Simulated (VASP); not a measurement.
Cu2BrCl: single point with PBE

Cu2BrCl:

```xyz
4
Lattice="1.8555 1.0713 6.0475 -1.8555 1.0713 6.0475 0.0000 -2.1426 6.0475" Properties=species:S:1:pos:R:3 pbc="T T T"
Cu    0.0000    0.0000    4.5066
Cu    0.0000    0.0000   13.6359
Br    0.0000    0.0000    0.0000
Cl    0.0000    0.0000    9.0713
```

| Quantity | Value |
| --- | --- |
| Program | VASP 6.6.1 |
| Task | single point |
| Functional | PBE |
| Potentials or basis | VASP PAW PBE potentials, release 64 (Cu, Br, Cl) |
| Cutoff | 600 eV |
| k mesh | 4 × 4 × 4 |
| Occupations | gaussian, width 0.01 eV |
| Spin | no spin polarisation |

```yaml
Pressure: 1.3 GPa
Largest_force: 0.116 eV/Å
Band_gap_on_the_k_mesh: 0.19 eV
```

Forces on the atoms (eV/Å):
```
Cu   0.000  0.000 -0.116
Cu   0.000  0.000  0.116
Br   0.000  0.000  0.000
Cl   0.000  0.000  0.000
```

Stress tensor (GPa, compression positive):
```
1.44 0.00 0.00
0.00 1.44 0.00
0.00 0.00 1.05
```

Levels at points of the mesh, in eV from the valence-band top:
| k point | band 16 | band 17 | band 18 | band 19 | band 20 | band 21 |
| --- | --- | --- | --- | --- | --- | --- |
| (0.00, 0.00, 0.00) | -1.23 | 0.00 | 0.00 | 0.19 | 3.00 | 5.87 |
| (0.50, 0.00, 0.00) | -0.85 | -0.76 | -0.74 | 2.26 | 2.72 | 5.42 |
| (0.50, 0.50, 0.00) | -1.14 | -0.04 | -0.02 | 0.44 | 2.98 | 5.85 |
| (0.50, 0.50, 0.50) | -0.86 | -0.55 | -0.55 | 2.49 | 2.51 | 6.36 |

Run time: 3.4 min on 1 thread of Intel(R) Xeon(R) Processor (Emerald Rapids), on a shared host, peak memory 0.4 GiB.

Caveat: the k points lie up to 0.50 Å⁻¹ apart; semilocal functionals underestimate gaps, and a narrow one can read as zero. A k mesh can miss the band edges.
